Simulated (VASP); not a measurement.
# Ta5Si (P4/mmm) in VASP: a series of runs

Runs on Ta5Si. Level: PBE. Tasks: single point, relaxation of cell and atoms.

Everything below comes from runs of VASP 6.6.1. Logs are shortened: lines on timing, memory, paths and dates and some standing lists are left out, and cuts for length are marked.

## 1. The cell of the first run

Symmetry: P4/mmm, No. 123, tetragonal system. The conventional cell has a = 3.370 Å, b = 3.370 Å, c = 9.205 Å, α = 90.00°, β = 90.00°, γ = 90.00°. Within 3.6 Å of Ta (site symmetry 4mm) lie 4 Si at 2.76 Å and 10 Ta at 2.80 to 3.37 Å. Ta (site symmetry 4mm) has 13 Ta at 2.85 to 3.37 Å and 1 Si at 2.95 Å within 3.7 Å. Within 3.8 Å of Ta (site symmetry 4/mmm) lie 14 Ta at 2.90 to 3.37 Å. Si (site symmetry 4/mmm) has 10 Ta at 2.76 to 2.95 Å and 4 Si at 3.37 Å within 3.6 Å.

## 2. Single point, PBE

File INCAR:

```
ALGO = Normal
EDIFF = 1E-6
ENCUT = 520
GGA = PE
ISIF = 2
ISMEAR = 0
LASPH = True
LCHARG = False
LREAL = False
LWAVE = False
NBANDS = 38
NELM = 60
PREC = Accurate
SIGMA = 0.2
```

File KPOINTS:

```
k-points
0
Gamma
  5 5 2
```

File POSCAR:

```
Ta5Si
1.0
    3.3701299836      0.0000000000      0.0000000000
    0.0000000000      3.3701299836      0.0000000000
    0.0000000000      0.0000000000      9.2046691145
Ta Si
5 1
Direct
    0.5000000000      0.5000000000      0.1518934117
    0.0000000000      0.0000000000      0.3208025244
    0.5000000000      0.5000000000      0.8481065883
    0.0000000000      0.0000000000      0.6791974756
    0.5000000000      0.5000000000      0.5000000000
    0.0000000000      0.0000000000      0.0000000000
```

Potentials or basis: VASP PAW PBE potentials, release 64 (Ta_pv, Si).

Command:

```
$ cat potpaw_PBE.64/Ta_pv/POTCAR potpaw_PBE.64/Si/POTCAR > POTCAR
$ mpirun -np 1 vasp_std > vasp.out
```

OUTCAR:

```text
EDIFF = 1E-6
   ENCUT = 520
   GGA = PE
   ISIF = 2
   ISMEAR = 0
   LASPH = True
   LREAL = False
   NELM = 60
   PREC = Accurate

 ion  position               nearest neighbor table
   1  0.500  0.500  0.152-   6 2.76   6 2.76   6 2.76   6 2.76   3 2.80   2 2.85   2 2.85   2 2.85
                             2 2.85   5 3.20
   2  0.000  0.000  0.321-   1 2.85   1 2.85   1 2.85   1 2.85   5 2.90   5 2.90   5 2.90   5 2.90
                             6 2.95   4 3.30
   3  0.500  0.500  0.848-   6 2.76   6 2.76   6 2.76   6 2.76   1 2.80   4 2.85   4 2.85   4 2.85
                             4 2.85   5 3.20
   4  0.000  0.000  0.679-   3 2.85   3 2.85   3 2.85   3 2.85   5 2.90   5 2.90   5 2.90   5 2.90
                             6 2.95   2 3.30
   5  0.500  0.500  0.500-   2 2.90   4 2.90   2 2.90   4 2.90   2 2.90   4 2.90   2 2.90   4 2.90
                             3 3.20   1 3.20
   6  0.000  0.000  0.000-   1 2.76   3 2.76   1 2.76   3 2.76   1 2.76   3 2.76   1 2.76   3 2.76
                             2 2.95   4 2.95

  LATTYP: Found a simple tetragonal cell.
 ALAT       =     3.3701299836
 C/A-ratio  =     2.7312504738

  Lattice vectors:

 A1 = (   3.3701299836,   0.0000000000,   0.0000000000)
 A2 = (   0.0000000000,   3.3701299836,   0.0000000000)
 A3 = (   0.0000000000,   0.0000000000,   9.2046691145)

Analysis of symmetry for initial positions (statically):
=====================================================================
 Subroutine PRICEL returns:
 Original cell was already a primitive cell.

 Routine SETGRP: Setting up the symmetry group for a
 simple tetragonal supercell.

 Subroutine GETGRP returns: Found 16 space group operations
 (whereof 16 operations were pure point group operations)
 out of a pool of 16 trial point group operations.

The static configuration has the point symmetry D_4h.

Analysis of symmetry for dynamics (positions and initial velocities):
=====================================================================
 Subroutine PRICEL returns:
 Original cell was already a primitive cell.

 Routine SETGRP: Setting up the symmetry group for a
 simple tetragonal supercell.

 Subroutine GETGRP returns: Found 16 space group operations
 (whereof 16 operations were pure point group operations)
 out of a pool of 16 trial point group operations.

The dynamic configuration has the point symmetry D_4h.

 Subroutine INISYM returns: Found 16 space group operations
 (whereof 16 operations are pure point group operations),
 and found     1 'primitive' translations

----------------------------------------------------------------------------------------

                                     Primitive cell

  volume of cell :     104.5446

  direct lattice vectors                    reciprocal lattice vectors
     3.370129984  0.000000000  0.000000000     0.296724460  0.000000000  0.000000000
     0.000000000  3.370129984  0.000000000     0.000000000  0.296724460  0.000000000
     0.000000000  0.000000000  9.204669114     0.000000000  0.000000000  0.108640516

  length of vectors
     3.370129984  3.370129984  9.204669114     0.296724460  0.296724460  0.108640516

  position of ions in fractional coordinates (direct lattice)
     0.500000000  0.500000000  0.151893412
     0.000000000  0.000000000  0.320802524
     0.500000000  0.500000000  0.848106588
     0.000000000  0.000000000  0.679197476
     0.500000000  0.500000000  0.500000000
     0.000000000  0.000000000  0.000000000

  ion indices of the primitive-cell ions
   primitive index   ion index
                 1           1
                 2           2
                 3           3
                 4           4
                 5           5
                 6           6

----------------------------------------------------------------------------------------

 KPOINTS: k-points

Automatic generation of k-mesh.
 Grid dimensions read from file:
 generate k-points for:    5    5    2

 Generating k-lattice:

  Cartesian coordinates                     Fractional coordinates (reciprocal lattice)
     0.059344892  0.000000000  0.000000000     0.200000000  0.000000000  0.000000000
     0.000000000  0.059344892  0.000000000     0.000000000  0.200000000  0.000000000
     0.000000000  0.000000000  0.054320258     0.000000000  0.000000000  0.500000000

  Length of vectors
     0.059344892  0.059344892  0.054320258

  Shift w.r.t. Gamma in fractional coordinates (k-lattice)
     0.000000000  0.000000000  0.000000000

 Subroutine IBZKPT returns following result:
 ===========================================

 Found     12 irreducible k-points:

 Following reciprocal coordinates:
            Coordinates               Weight
  0.000000  0.000000  0.000000      1.000000
  0.200000  0.000000  0.000000      4.000000
  0.400000  0.000000  0.000000      4.000000
  0.200000  0.200000  0.000000      4.000000
  0.400000  0.200000  0.000000      8.000000
  0.400000  0.400000  0.000000      4.000000
  0.000000  0.000000  0.500000      1.000000
  0.200000  0.000000  0.500000      4.000000
  0.400000  0.000000  0.500000      4.000000
  0.200000  0.200000  0.500000      4.000000
  0.400000  0.200000  0.500000      8.000000
  0.400000  0.400000  0.500000      4.000000
   k-points           NKPTS =     12   k-points in BZ     NKDIM =     12   number of bands    NBANDS=     38
   number of dos      NEDOS =    301   number of ions     NIONS =      6
   total plane-waves  NPLWV =  54880
   dimension x,y,z NGX =    28 NGY =   28 NGZ =   70
   dimension x,y,z NGXF=    56 NGYF=   56 NGZF=  140
   ions per type =               5   1
   NGX,Y,Z   is equivalent  to a cutoff of  13.81, 13.81, 12.64 a.u.
   NGXF,Y,Z  is equivalent  to a cutoff of  27.62, 27.62, 25.29 a.u.
 SYSTEM =  unknown system
   PREC   = accura    normal or accurate (medium, high low for compatibility)
   ISTART =      0    job   : 0-new  1-cont  2-samecut
   ICHARG =      2    charge: 1-file 2-atom 10-const
   ISPIN  =      1    spin polarized calculation?
   LNONCOLLINEAR =      F non collinear calculations
   LSORBIT =      F    spin-orbit coupling
   LASPH  =      T    aspherical Exc in radial PAW
   ENCUT  =  520.0 eV  38.22 Ry    6.18 a.u.   6.27  6.27 17.11*2*pi/ulx,y,z
   NELM   =     60;   NELMIN=  2; NELMDL= -5     # of ELM steps
   EDIFF  = 0.1E-05   stopping-criterion for ELM
   LREAL  =      F    real-space projection
[... 7 lines left out ...]
   TEBEG  =    0.0;   TEEND  =   0.0 temperature during run
   PSTRESS=    0.0 pullay stress
   NELECT =      59.0000    total number of electrons
   NUPDOWN=      -1.0000    fix difference up-down
   EMIN   =  10.00;   EMAX   =-10.00  energy-range for DOS
   EFERMI =   0.00;   METHOD = LEGACY
   ISMEAR =     0;   SIGMA  =   0.20  broadening in eV -4-tet -1-fermi 0-gaus
   EFERMI_NEDOS =   21; number of points for ismear=-14 and -15
   IALGO  =     38    algorithm
   IMIX   =      4    mixing-type and parameters
     AMIX     =   0.40;   BMIX     =  1.00
     AMIX_MAG =   1.60;   BMIX_MAG =  1.00
  volume/ion in A,a.u.               =      17.42       117.58
  Fermi-wavevector in a.u.,A,eV,Ry     =   1.352877  2.556567 24.902422  1.830276
  Thomas-Fermi vector in A             =   2.480179
   LORBIT       =      0    0 simple, 1 ext, 2 COOP (PROOUT), +10 PAW based schemes
   GGA     = PE    functional components
   LHFCALC =     F    Hartree Fock is set to
   AEXX    =    0.0000 exact exchange contribution
   IVDW    =     0    specifies the selected vdW correction
   LEPSILON=     F    determine dielectric tensor
   LRPA    =     F    only Hartree local field effects (RPA)
 non-spin polarized calculation
 Gauss-broadening in eV      SIGMA  =   0.20
  energy-cutoff  :      520.00
  volume of cell :      104.54
 maximum number of plane-waves:      2834
 NGX is ok and might be reduce to    28

 number of electron      58.9999995 magnetization

 Free energy of the ion-electron system (eV)
  ---------------------------------------------------
  ext. energy  EPLUGINS =         0.00000000
  ---------------------------------------------------
  free energy    TOTEN  =       -65.69070592 eV

  energy without entropy =      -65.60270141  energy(sigma->0) =      -65.64670366

 E-fermi :   6.2765     XC(G=0): -12.4172

 val. band max:        6.2368947575   @ k =   0.2000   0.0000   0.0000
 cond. band min:       6.2804447955   @ k =   0.2000   0.0000   0.5000
 fundamental gap:      0.0435500380
 Fermi energy:         6.2765389578

 k-point     1 :       0.0000    0.0000    0.0000
  band No.  band energies     occupation
      1     -28.1035      2.00000
      2     -27.9247      2.00000
      3     -27.9247      2.00000
      4     -27.8519      2.00000
      5     -27.8519      2.00000
      6     -27.7341      2.00000
[... 30 lines left out ...]
     37       8.8915      0.00000
     38       9.5429      0.00000

 k-point     2 :       0.2000    0.0000    0.0000
  band No.  band energies     occupation
      1     -28.1314      2.00000
      2     -27.9926      2.00000
      3     -27.9791      2.00000
      4     -27.8806      2.00000
      5     -27.8164      2.00000
      6     -27.7562      2.00000
[... 30 lines left out ...]
     37       8.8083      0.00000
     38       9.4000      0.00000

 k-point     3 :       0.4000    0.0000    0.0000
  band No.  band energies     occupation
      1     -28.1595      2.00000
      2     -28.1403      2.00000
      3     -28.0653      2.00000
      4     -27.9686      2.00000
      5     -27.8057      2.00000
      6     -27.7696      2.00000
[... 30 lines left out ...]
     37       9.3538      0.00000
[... 289 lines left out ...]
 k-point    11 :       0.4000    0.2000    0.5000
  band No.  band energies     occupation
      1     -28.1788      2.00000
      2     -28.0920      2.00000
      3     -28.0576      2.00000
      4     -27.9713      2.00000
      5     -27.9088      2.00000
      6     -27.8115      2.00000
[... 30 lines left out ...]
     37       9.7351      0.00000
     38       9.8737      0.00000

 k-point    12 :       0.4000    0.4000    0.5000
  band No.  band energies     occupation
      1     -28.1328      2.00000
      2     -28.1186      2.00000
      3     -28.1029      2.00000
      4     -28.0807      2.00000
      5     -28.0169      2.00000
      6     -27.8041      2.00000
[... 30 lines left out ...]
     37      10.2961      0.00000
     38      10.3112      0.00000

------------------------ aborting loop because EDIFF is reached ----------------------------------------

  FORCE on cell =-STRESS in cart. coord.  units (eV):
  Direction    XX          YY          ZZ          XY          YZ          ZX
  --------------------------------------------------------------------------------------
  -------------------------------------------------------------------------------------
  Total        0.0885017      0.0885017     -0.1484346      0.0000000      0.0000000      0.0000000
  in kB        1.3563158      1.3563158     -2.2748052      0.0000000      0.0000000      0.0000000
  external PRESSURE =       0.1459421 kB  Pullay stress =       0.0000000 kB

 VOLUME and BASIS-vectors are now :
 -----------------------------------------------------------------------------
  energy-cutoff  :      520.00
  volume of cell :      104.54
      direct lattice vectors                 reciprocal lattice vectors
     3.370129984  0.000000000  0.000000000     0.296724460  0.000000000  0.000000000
     0.000000000  3.370129984  0.000000000     0.000000000  0.296724460  0.000000000
     0.000000000  0.000000000  9.204669114     0.000000000  0.000000000  0.108640516

 POSITION                                       TOTAL-FORCE (eV/Angst)
 -----------------------------------------------------------------------------------
      1.68506      1.68506      1.39813         0.000000     -0.000000     -0.019000
      0.00000      0.00000      2.95288         0.000000      0.000000      0.046798
      1.68506      1.68506      7.80654         0.000000      0.000000      0.019000
      0.00000      0.00000      6.25179        -0.000000      0.000000     -0.046798
      1.68506      1.68506      4.60233         0.000000      0.000000      0.000000
      0.00000      0.00000      0.00000         0.000000      0.000000      0.000000
 -----------------------------------------------------------------------------------
    total drift:                                0.000000      0.000000      0.000000

  FREE ENERGIE OF THE ION-ELECTRON SYSTEM (eV)
  ---------------------------------------------------
  free  energy   TOTEN  =       -65.6907059187 eV

  energy  without entropy=      -65.6027014102  energy(sigma->0) =      -65.64670366
```

It took 28 s on 1 thread of Intel Xeon 6975P-C (Granite Rapids), shared host; peak memory 0.23 GiB.

What came out:

| Item | Value |
| --- | --- |
| Free energy | -65.6907 eV |
| Pressure | 0.0 GPa |
| Largest force | 0.047 eV/Å |
| Band gap on the k mesh | zero (an odd number of electrons rules out a gap without spin polarisation) |

Forces in eV/Å, atoms in the order of the input:
```
Ta   0.000  0.000 -0.019
Ta   0.000  0.000  0.047
Ta   0.000  0.000  0.019
Ta   0.000  0.000 -0.047
Ta   0.000  0.000  0.000
Si   0.000  0.000  0.000
```

Stress tensor (GPa, compression positive):
```
 0.14  0.00  0.00
 0.00  0.14  0.00
 0.00  0.00 -0.23
```

Caveat: the k points lie up to 0.37 Å⁻¹ apart, too coarse for converged energies and pressures of a metal; spin-orbit coupling is left out, which moves the levels of the heavy elements.

(Continued in part 2 of 2.)

The gap in the log of VASP goes by the Fermi energy; the results here count the filled bands.